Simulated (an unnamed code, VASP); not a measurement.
# InP: VASP beside the unnamed code

```xyz
2
Lattice="0.0000 2.5708 2.5708 2.5708 0.0000 2.5708 2.5708 2.5708 0.0000" Properties=species:S:1:pos:R:3 pbc="T T T"
In    0.0000    0.0000    0.0000
P     2.5708    2.5708    2.5708
```

Alike in both runs: task relaxation of cell and atoms; functional r2SCAN; k mesh 14 × 14 × 14; occupations fermi-dirac, width 0.05 eV; no spin polarisation.

|  | VASP | unnamed code |
| --- | --- | --- |
| version | VASP 6.6.1 | unnamed code |
| potentials or method | VASP PAW PBE potentials, release 64 (In_d, P) | PAW with the unnamed code's default frozen-core files, scalar-relativistic |
| plane-wave cutoff (eV) | 600 | 500 |
| valence electrons in the cell | 18 | 18 |

The unnamed code gave:

```
relaxed volume (Å³/atom)                                                      : 20.75
relaxed length of the cell vector where the two differ most in proportion (Å) : 3.886
```

Question: Which values does VASP return?

Answer: Relaxed volume (Å³/atom): 20.76; relaxed length of the cell vector where the two differ most in proportion (Å): 3.887.

VASP's potentials were made for PBE, not for r2SCAN.

Noted on VASP's run: the volume moved by over 15 %.

Cost of the runs:

- unnamed code: 48 s of wall time on 1 thread of an Arm Neoverse V1, started by `dft run input.yaml --threads 1 --pin off --max-ram 2048MiB --backend cpu --events-out ev --progress --plain --runs-dir out`.

Each run was timed once on a shared host, so it is rough. The unnamed code's time covers its whole relaxation, of 6 steps. The unnamed code was a development build.
